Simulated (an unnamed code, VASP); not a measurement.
# InSb: VASP beside the unnamed code

INCAR

```
PREC = Accurate ; ENCUT = 600
EDIFF = 1E-7 ; ISMEAR = 0
SIGMA = 0.1 ; LREAL = False
LASPH = True ; NELM = 80
ALGO = Normal ; ISIF = 3
LWAVE = False ; LCHARG = False
GGA = PE ; IVDW = 12
IBRION = 2 ; NSW = 100
EDIFFG = -0.005
```

The input KPOINTS:

```
regular mesh
0
Gamma
  12 12 12
```

POSCAR

```
InSb
1.0
    0.0000000000      3.2391000000      3.2391000000
    3.2391000000      0.0000000000      3.2391000000
    3.2391000000      3.2391000000      0.0000000000
In Sb
1 1
Direct
    0.0000000000      0.0000000000      0.0000000000
    0.7500000000      0.7500000000      0.7500000000
```

Input for the unnamed code:

```yaml
crystal:
  lattice:
    - [0.0, 3.2391, 3.2391]
    - [3.2391, 0.0, 3.2391]
    - [3.2391, 3.2391, 0.0]
  atoms:
    - { symbol: In, position: [0.0, 0.0, 0.0] }
    - { symbol: Sb, position: [0.75, 0.75, 0.75] }
basis:
  ecutwfc: 420
kpoints:
  mp_grid: { grid: [12, 12, 12] }
hamiltonian:
  xc: pbe
  dispersion: d3bj
scf:
  occupations: { method: gaussian, width: 0.1 }
output:
  forces: true
  stress: true
  eigenvalues: true
  write_density: true
  write_potential: true
  elf: true
  volumetric_format: npy
relax:
  adjacent_minimum: "off"
  f_tol: 0.005
  max_steps: 80
  cell: { stress_tol: 0.05 }
```

Alike in both runs: task relaxation of cell and atoms; functional PBE; dispersion D3(BJ); k mesh 12 × 12 × 12; occupations gaussian, width 0.1 eV; no spin polarisation.

|  | VASP | unnamed code |
| --- | --- | --- |
| version | VASP 6.6.1 | unnamed code |
| potentials or method | VASP PAW PBE potentials, release 64 (In_d, Sb) | scalar-relativistic, plane waves, PAW |
| plane-wave cutoff (eV) | 600 | 420 |
| valence electrons in the cell | 18 | 28 |

|  | VASP | unnamed code | unnamed code less VASP |
| --- | --- | --- | --- |
| gap on the k mesh at the Fermi level, each at its own relaxed structure (eV) | none | none | - |
| relaxed volume (Å³/atom) | 35.02 | 35.08 | +0.051 |
| relaxed length of the cell vector where the two differ most in proportion (Å) | 4.627 | 4.629 | +0.0022 |

A gap of «none» marks a metal or a gap that the smearing closes. VASP's potentials hold 18 valence electrons a cell and the unnamed code's 28, so a difference there can come from the potentials and not from the codes.

Neither program's run includes spin-orbit coupling.

Run times:

|  | VASP | unnamed code |
| --- | --- | --- |
| wall time | not given | 11 s |
| run on | 1 core | 4 threads |
| processor | AMD EPYC 9R45 (Zen 5) | Arm Neoverse V2 |
| launch command | `mpirun -np 1 vasp_std > vasp.out` | `dft run input.yaml --threads 4 --pin off --max-ram 10240MiB --backend cpu --events-out ev --progress --plain --runs-dir out` |

Each run was timed once on a shared host, so it is rough. The unnamed code's time covers its whole relaxation, of 4 steps. The unnamed code was a development build.
